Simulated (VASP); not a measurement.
# Ta2Sn in VASP: further runs, part 3 of 3

VASP 6.6.1. Earlier steps stand in the parts before.

## (7) Single point, PBE

Contents of INCAR:

```
  PREC = Accurate
  ENCUT = 520
  EDIFF = 1E-7
  ISMEAR = 0
  SIGMA = 0.2
  LREAL = False
  LASPH = True
  NELM = 80
  ALGO = Fast
  ISIF = 2
  LWAVE = False
  LCHARG = True
  GGA = PE
  LELF = True
  LVHAR = True
  NBANDS = 45
```

Contents of KPOINTS:

```
regular mesh
0
Gamma
  8 4 4
```

Contents of POSCAR:

```
Ta2Sn
1.0
   -0.0081930584     -0.0022066073     -2.9327793294
    2.3828641341     -4.1322100299      0.0039610699
   -7.1941343785     -4.1590520100     -0.0219207548
Ta Sn
4 2
Direct
    0.6590409030      0.4999332750      0.8336285152
    0.6583841650     -0.0000766560      0.3331809212
    0.3415627206      1.0000731686      0.6663832956
    0.3422031509      0.5000651295      0.1667893187
    0.9957483142      0.4999985042      0.5000856535
    1.0030607462      0.0000065787     -0.0000677043
```

Potentials or basis: VASP PAW PBE potentials, release 64 (Ta_pv, Sn_d).

Command:

```
$ cat potpaw_PBE.64/Ta_pv/POTCAR potpaw_PBE.64/Sn_d/POTCAR > POTCAR
$ mpirun -np 1 vasp_std > vasp.out
```

OUTCAR:

```text
PREC = Accurate
   ENCUT = 520
   EDIFF = 1E-7
   ISMEAR = 0
   LREAL = False
   LASPH = True
   NELM = 80
   ISIF = 2
   GGA = PE

 ion  position               nearest neighbor table
   1  0.659  0.500  0.834-   3 2.92   4 2.92   3 2.92   5 2.94   6 2.94   6 2.94   6 3.35   6 3.36
                             5 3.39   3 3.40   3 3.41   4 3.43
   2  0.658  1.000  0.333-   4 2.91   4 2.91   3 2.92   5 2.93   5 2.93   6 2.94   5 3.37   5 3.37
                             6 3.38   4 3.40   4 3.41   3 3.43
   3  0.342  0.000  0.666-   1 2.92   2 2.92   1 2.92   6 2.94   5 2.94   5 2.94   5 3.35   5 3.36
                             6 3.39   1 3.40   1 3.41   2 3.43
   4  0.342  0.500  0.167-   2 2.91   2 2.91   1 2.92   6 2.93   6 2.94   5 2.94   6 3.36   6 3.37
                             5 3.38   2 3.40   2 3.41   1 3.43
   5  0.996  0.500  0.500-   2 2.93   2 2.93   1 2.94   3 2.94   3 2.94   4 2.94   3 3.35   3 3.36
                             2 3.37   2 3.37   4 3.38   1 3.39
   6  0.003  0.000  1.000-   4 2.93   4 2.94   1 2.94   1 2.94   3 2.94   2 2.94   1 3.35   1 3.36
                             4 3.36   4 3.37   2 3.38   3 3.39

  LATTYP: Found a triclinic cell.
 ALAT       =     2.9327916036
 B/A-ratio  =     2.9995894643
 C/A-ratio  =     1.6264480614
 COS(alpha) =     0.0015577260
 COS(beta)  =     0.0015741594
 COS(gamma) =     0.3282469114

  Lattice vectors:

 A1 = (   0.0081930584,   0.0022066073,   2.9327793294)
 A2 = (  -7.1859413201,  -4.1568454027,   2.9108585746)
 A3 = (   2.3828641341,  -4.1322100299,   0.0039610699)

Analysis of symmetry for initial positions (statically):
=====================================================================
 Subroutine PRICEL returns:
 Original cell was already a primitive cell.

 Routine SETGRP: Setting up the symmetry group for a
 triclinic supercell.

 Subroutine GETGRP returns: Found  1 space group operations
 (whereof  1 operations were pure point group operations)
 out of a pool of  2 trial point group operations.

The static configuration has the point symmetry C_1 .

Analysis of symmetry for dynamics (positions and initial velocities):
=====================================================================
 Subroutine PRICEL returns:
 Original cell was already a primitive cell.

 Routine SETGRP: Setting up the symmetry group for a
 triclinic supercell.

 Subroutine GETGRP returns: Found  1 space group operations
 (whereof  1 operations were pure point group operations)
 out of a pool of  2 trial point group operations.

The dynamic configuration has the point symmetry C_1 .

 Subroutine INISYM returns: Found  1 space group operations
 (whereof  1 operations are pure point group operations),
 and found     1 'primitive' translations

----------------------------------------------------------------------------------------

                                     Primitive cell

  volume of cell :     116.2490

  direct lattice vectors                    reciprocal lattice vectors
    -0.008193058 -0.002206607 -2.932779329     0.000920915  0.000204197 -0.340976215
     2.382864134 -4.132210030  0.003961070     0.104925958 -0.181495208 -0.000156567
    -7.194134379 -4.159052010 -0.021920755    -0.104249268 -0.060115654  0.000336463

[... 50 lines left out ...]
  0.250000  0.000000  0.000000      2.000000
  0.375000  0.000000  0.000000      2.000000
  0.500000  0.000000  0.000000      1.000000
  0.000000  0.250000 -0.000000      2.000000
[... 16 lines left out ...]
  0.500000 -0.000000  0.250000      2.000000
 -0.375000  0.000000  0.250000      2.000000
 [... further k-points ...]
   k-points           NKPTS =     68   k-points in BZ     NKDIM =     68   number of bands    NBANDS=     45
   number of dos      NEDOS =    301   number of ions     NIONS =      6
   total plane-waves  NPLWV =  55296
   dimension x,y,z NGX =    24 NGY =   36 NGZ =   64
   dimension x,y,z NGXF=    48 NGYF=   72 NGZF=  128
   ions per type =               4   2
   NGX,Y,Z   is equivalent  to a cutoff of  13.60, 12.55, 12.80 a.u.
   NGXF,Y,Z  is equivalent  to a cutoff of  27.21, 25.09, 25.61 a.u.
 SYSTEM =  unknown system
   PREC   = accura    normal or accurate (medium, high low for compatibility)
   ISTART =      0    job   : 0-new  1-cont  2-samecut
   ICHARG =      2    charge: 1-file 2-atom 10-const
   ISPIN  =      1    spin polarized calculation?
   LNONCOLLINEAR =      F non collinear calculations
   LSORBIT =      F    spin-orbit coupling
   LASPH  =      T    aspherical Exc in radial PAW
   ENCUT  =  520.0 eV  38.22 Ry    6.18 a.u.   5.45  8.87 15.45*2*pi/ulx,y,z
   NELM   =     80;   NELMIN=  2; NELMDL= -5     # of ELM steps
   EDIFF  = 0.1E-06   stopping-criterion for ELM
   LREAL  =      F    real-space projection
   EDIFFG = 0.1E-05   stopping-criterion for IOM
   NSW    =      0    number of steps for IOM
   IBRION =     -1    ionic relax: 0-MD 1-quasi-New 2-CG
   NFREE  =      0    steps in history (QN), initial steepest desc. (CG)
   ISIF   =      2    stress and relaxation
   ISYM   =      2    0-nonsym 1-usesym 2-fastsym
   POTIM  = 0.5000    time-step for ionic-motion
   TEBEG  =    0.0;   TEEND  =   0.0 temperature during run
   PSTRESS=    0.0 pullay stress
   NELECT =      72.0000    total number of electrons
   NUPDOWN=      -1.0000    fix difference up-down
   EMIN   =  10.00;   EMAX   =-10.00  energy-range for DOS
   EFERMI =   0.00;   METHOD = LEGACY
   ISMEAR =     0;   SIGMA  =   0.20  broadening in eV -4-tet -1-fermi 0-gaus
   EFERMI_NEDOS =   21; number of points for ismear=-14 and -15
   IALGO  =     68    algorithm
   IMIX   =      4    mixing-type and parameters
     AMIX     =   0.40;   BMIX     =  1.00
     AMIX_MAG =   1.60;   BMIX_MAG =  1.00
  volume/ion in A,a.u.               =      19.37       130.75
  Fermi-wavevector in a.u.,A,eV,Ry     =   1.395477  2.637069 26.495382  1.947356
  Thomas-Fermi vector in A             =   2.518925
   LORBIT       =      0    0 simple, 1 ext, 2 COOP (PROOUT), +10 PAW based schemes
   GGA     = PE    functional components
   LHFCALC =     F    Hartree Fock is set to
   AEXX    =    0.0000 exact exchange contribution
   IVDW    =     0    specifies the selected vdW correction
   LEPSILON=     F    determine dielectric tensor
   LRPA    =     F    only Hartree local field effects (RPA)
 non-spin polarized calculation
 RMM-DIIS sequential band-by-band and
 Gauss-broadening in eV      SIGMA  =   0.20
  energy-cutoff  :      520.00
  volume of cell :      116.25
 maximum number of plane-waves:      3154
 NGX is ok and might be reduce to    24
   NGX = 11   NGY = 17   NGZ = 31

 number of electron      71.9999982 magnetization

 Free energy of the ion-electron system (eV)
  ---------------------------------------------------
  ext. energy  EPLUGINS =         0.00000000
  ---------------------------------------------------
  free energy    TOTEN  =       -54.03078509 eV

  energy without entropy =      -53.96872292  energy(sigma->0) =      -53.99975401

 E-fermi :   7.8245     XC(G=0): -12.1808

 val. band max:        7.8240725070   @ k =   0.5000  -0.2500   0.2500
 cond. band min:       7.8342502022   @ k =   0.2500  -0.2500   0.2500
 fundamental gap:      0.0101776952
 Fermi energy:         7.8245268876

 k-point     1 :       0.0000    0.0000    0.0000
  band No.  band energies     occupation
      1     -26.6783      2.00000
      2     -26.6359      2.00000
      3     -26.6349      2.00000
      4     -26.5486      2.00000
      5     -26.3204      2.00000
      6     -26.1971      2.00000
[... 1141 lines left out ...]
     44      11.4620      0.00000
     45      11.8320      0.00000

 [... further k-points ...]

------------------------ aborting loop because EDIFF is reached ----------------------------------------

  FORCE on cell =-STRESS in cart. coord.  units (eV):
  Direction    XX          YY          ZZ          XY          YZ          ZX
  --------------------------------------------------------------------------------------
  -------------------------------------------------------------------------------------
  Total        0.0888833      0.0807306      0.1030197     -0.0061303      0.0407182      0.0282088
  in kB        1.2250163      1.1126528      1.4198475     -0.0844893      0.5611902      0.3887819
  external PRESSURE =       1.2525055 kB  Pullay stress =       0.0000000 kB

 VOLUME and BASIS-vectors are now :
 -----------------------------------------------------------------------------
  energy-cutoff  :      520.00
  volume of cell :      116.25
      direct lattice vectors                 reciprocal lattice vectors
    -0.008193058 -0.002206607 -2.932779329     0.000920915  0.000204197 -0.340976215
     2.382864134 -4.132210030  0.003961070     0.104925958 -0.181495208 -0.000156567
    -7.194134379 -4.159052010 -0.021920755    -0.104249268 -0.060115654  0.000336463

 POSITION                                       TOTAL-FORCE (eV/Angst)
 -----------------------------------------------------------------------------------
     -4.81136     -5.53439     -1.94912        -0.004166     -0.005244      0.001988
     -0.01966     -5.51906     -1.93424         0.000636     -0.002630     -0.006630
     -4.79668     -2.77258     -1.01634         0.005102      0.005792      0.003368
     -0.01112     -2.76081     -1.00528        -0.002989      0.000882      0.011943
     -2.41441     -4.14818     -2.92929         0.005252      0.003020     -0.014992
     -7.19366     -4.15880     -0.03090        -0.003835     -0.001820      0.004323
 -----------------------------------------------------------------------------------
    total drift:                               -0.000015     -0.000011     -0.000007

  FREE ENERGIE OF THE ION-ELECTRON SYSTEM (eV)
  ---------------------------------------------------
  free  energy   TOTEN  =       -54.0307850942 eV

  energy  without entropy=      -53.9687229168  energy(sigma->0) =      -53.99975401
```

Run time: 3.2 min. Hardware: 1 thread of Intel Xeon 6975P-C (Granite Rapids), shared host; peak memory 0.42 GiB.

What came out:

```yaml
Free_energy: -54.0308 eV
Pressure: 0.1 GPa
Largest_force: 0.016 eV/Å
Band_gap_on_the_k_mesh: zero (bands 36 and 37 overlap by 0.54 eV)
```

Forces on the atoms (eV/Å):
```
Ta  -0.004 -0.005  0.002
Ta   0.001 -0.003 -0.007
Ta   0.005  0.006  0.003
Ta  -0.003  0.001  0.012
Sn   0.005  0.003 -0.015
Sn  -0.004 -0.002  0.004
```

Levels at points of the mesh, in eV from the Fermi level:
```
           k point  band 32  band 33  band 34  band 35  band 36  band 37  band 38  band 39  band 40  band 41
(0.00, 0.00, 0.00)    -1.32    -1.06    -0.72    -0.47    -0.47     1.42     1.83     2.41     2.54     2.55
(0.50, 0.00, 0.00)    -2.66    -1.66    -1.04    -0.58     0.42     0.72     1.36     1.37     1.44     2.72
(0.00, 0.50, 0.00)    -1.39    -0.94    -0.94    -0.92    -0.92     0.83     0.83     2.35     2.36     2.85
(0.50, 0.50, 0.00)    -1.18    -0.77    -0.77    -0.56    -0.56    -0.03    -0.02     1.18     1.18     1.91
(0.00, 0.00, 0.50)    -1.39    -0.94    -0.94    -0.61    -0.59     2.18     2.19     2.33     2.33     2.51
(0.50, 0.00, 0.50)    -1.69    -1.50    -1.47    -0.73    -0.72     0.64     0.66     0.95     0.98     2.89
(0.00, 0.50, 0.50)    -1.34    -1.01    -1.00    -0.74    -0.74     1.82     1.82     2.41     2.42     2.51
(0.50, 0.50, 0.50)    -1.59    -1.00    -0.99    -0.59    -0.59     0.38     0.39     0.71     0.72     1.39
```

Caveat: spin-orbit coupling is left out, which moves the levels of the heavy elements.

## (8) Overview

| task | cell | k mesh | cutoff (eV) | smearing | gap on the mesh (eV) | pressure (GPa) | largest force (eV/Å) |
| --- | --- | --- | --- | --- | --- | --- | --- |
| single point | a = 4.791, b = 4.791, c = 2.926 Å, angles 90.0, 90.0, 120.0°, 3 atoms, atomic positions A | 6 × 6 × 6 | 520 | gaussian 0.1 eV | none | 0.0 | 0.01 |
| single point | a = 4.635, b = 4.635, c = 3.242 Å, angles 90.0, 90.0, 120.0°, 3 atoms, atomic positions B | 6 × 6 × 6 | 520 | gaussian 0.1 eV | none | -1.4 | 1.45 |
| relaxation of cell and atoms | relaxed from a = 4.635, b = 4.635, c = 3.242 Å, angles 90.0, 90.0, 120.0°, 3 atoms, atomic positions B | 6 × 6 × 6 | 600 | gaussian 0.1 eV | none | 0.2 | 0.03 |
| single point | a = 2.934, b = 4.783, c = 8.285 Å, 6 atoms, atomic positions C | 8 × 4 × 4 | 520 | gaussian 0.2 eV | none | 0.1 | 0.06 |
| single point | a = 4.783, b = 4.783, c = 2.934 Å, angles 90.0, 90.0, 120.0°, 3 atoms, atomic positions D | 12 × 12 × 16 | 520 | gaussian 0.1 eV | none | 0.0 | 0.01 |
| single point | a = 2.933, b = 4.770, c = 8.310 Å, angles 89.9, 89.7, 90.1°, 6 atoms, atomic positions E | 8 × 4 × 4 | 520 | gaussian 0.2 eV | none | 0.1 | 0.02 |

Alike in all rows: level PBE; potentials or basis VASP PAW PBE potentials, release 64 (Ta_pv, Sn_d); no spin polarisation.

Caveats: spin-orbit coupling is left out, which moves the levels of the heavy elements; the stress differs along the axes, from -13 to 4 GPa (at least some runs); forces of over 1 eV/Å act on the atoms, so gaps and moduli don't describe the material at rest (at least some runs).

Total energies depend on the potentials used, so only differences within one code and one set of settings carry meaning.

The gap in the log of VASP goes by the Fermi energy; the results here count the filled bands.